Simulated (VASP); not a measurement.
Write the native input for VASP 6.6.1 that does the following.

* Task: single point
* Functional: PBE
* Potentials or basis: VASP PAW PBE potentials, release 64 (Ti_sv, Se)
* Cutoff: 500 eV
* k mesh: 6 × 6 × 2
* Occupations: gaussian, width 0.1 eV
* Spin: collinear spin
* Starting moments: [1.0, 1.0, 1.0, 0.0, 0.0, 0.0] μB
* Dipole correction: no
* Further INCAR settings: ALGO = Normal; EDIFF = 1e-06; NBANDS = 40

The structure of TiSe lies in POSCAR:

```
TiSe
1.0
    4.2961990900      0.0000000000      0.0000000000
   -2.1480995500      3.7206175500      0.0000000000
    0.0000000000      0.0000000000      8.1927547900
Ti Se
3 3
Direct
    0.5000000000      0.0000000000      0.5000000000
    0.0000000000      0.5000000000      0.5000000000
    0.5000000000      0.5000000000      0.5000000000
    0.0000000000      0.0000000000      0.2304904200
    0.0000000000      0.0000000000      0.7695095800
    0.0000000000      0.0000000000      0.5000000000
```

The cell was generated, and may not be a known phase.

These files were run (other wordings do the same):

INCAR

```
SYSTEM = TiSe
PREC = Accurate ; ENCUT = 500
EDIFF = 1E-6 ; ISMEAR = 0
SIGMA = 0.1 ; LREAL = .False.
LASPH = .True. ; NELM = 200
ALGO = Normal ; ISIF = 2
LWAVE = .False. ; LCHARG = .False.
ISPIN = 2 ; MAGMOM = 1 1 1 0 0 0
LORBIT = 11 ; LMAXMIX = 4
GGA = PE ; NBANDS = 40
GGA_COMPAT = .False.
```

KPOINTS

```
Automatic mesh
0
Gamma
  6 6 2
  0 0 0
```

Potentials or basis: VASP PAW PBE potentials, release 64 (Ti_sv, Se).

Run with:

```console
$ cat potpaw_PBE.64/Ti_sv/POTCAR potpaw_PBE.64/Se/POTCAR > POTCAR
$ mpirun -np 1 vasp_std > vasp.out
```

It gave:

- Pressure: 58.0 GPa
- Largest force: 4.974 eV/Å
- Band gap on the k mesh: zero (filled and empty bands overlap)
- Net moment: 0.00 μB per cell
- Valence electrons inside the program's atomic spheres: Ti 11.45; Se 3.83, 4.79 (each value once)

Caveat: the k points lie up to 0.38 Å⁻¹ apart, too coarse for converged energies and pressures of a metal; this functional lacks dispersion, which binds layers or chains, so the pressure and a relaxed spacing across them are unreliable; forces of over 1 eV/Å act on the atoms, so gaps and moduli don't describe the material at rest.

Run time: 5.2 min on 1 thread of Oxide Virtual Turin-like Processor (shared host), peak memory 0.29 GiB.
